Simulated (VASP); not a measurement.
# Si8S: single point with PBE

Si8S, a slab with vacuum:

```
Si S
1.0
     3.85108    0.00000    0.00000
    -1.92554    3.33513    0.00000
     0.00000    0.00000   25.74587
Si S
8 1
Direct
  0.66667 0.33333 0.15536
  0.33333 0.66667 0.18648
  0.33333 0.66667 0.27897
  0.66667 0.33333 0.31009
  0.66667 0.33333 0.40238
  0.33333 0.66667 0.43288
  0.33333 0.66667 0.52708
  0.66667 0.33333 0.55333
  0.66667 0.50000 0.63051
```

```
Program                : VASP 6.6.1
Task                   : single point
Functional             : PBE
Potentials or basis    : VASP PAW PBE potentials, release 64 (Si, S)
Cutoff                 : 520 eV
k mesh                 : 9 × 9 × 1
Occupations            : gaussian, width 0.05 eV
Spin                   : collinear spin
Starting moments       : [0.0, 0.0, 0.0, 0.0, 0.0, 0.0, 0.0, 0.0, 2.0] μB
Dipole correction      : yes
Further INCAR settings : ALGO = Normal; EDIFF = 1e-06; NBANDS = 33
```

```yaml
Largest_force: 1.210 eV/Å
Net_moment: -0.44 μB per cell
Site_moments: Si -0.22, -0.02, -0.04, -0.01, -0.00, +0.02 (each value once); S +0.25 μB
Valence_electrons_inside_the_program's_atomic_spheres: Si 1.64, 1.67, 1.68, 1.69 (each value once); S 3.64
```

Forces on the atoms (eV/Å):
```
Si   0.003 -0.015  0.441
Si  -0.006  0.017 -0.606
Si   0.004  0.004  0.171
Si  -0.004 -0.004 -0.104
Si  -0.022  0.011 -0.132
Si  -0.016  0.066  0.312
Si   0.026 -0.004 -1.209
Si  -0.112  0.187  1.117
S    0.126 -0.262  0.010
```

Levels at points of the mesh, in eV from the Fermi level:
Spin up:
```
           k point  band 17  band 18  band 19  band 20  band 21  band 22
(0.00, 0.00, 0.00)     0.05     0.22     0.49     0.70     1.45     1.92
```
Spin down:
| k point | band 17 | band 18 | band 19 | band 20 | band 21 | band 22 |
| --- | --- | --- | --- | --- | --- | --- |
| (0.00, 0.00, 0.00) | 0.00 | 0.02 | 0.41 | 0.81 | 1.41 | 1.84 |

It took 8.4 min on 4 MPI ranks on AMD EPYC 9R45 96-Core Processor (Zen 5) (shared host), peak memory 0.98 GiB a rank.

Caveat: a moment this small can come from the mesh or the smearing.
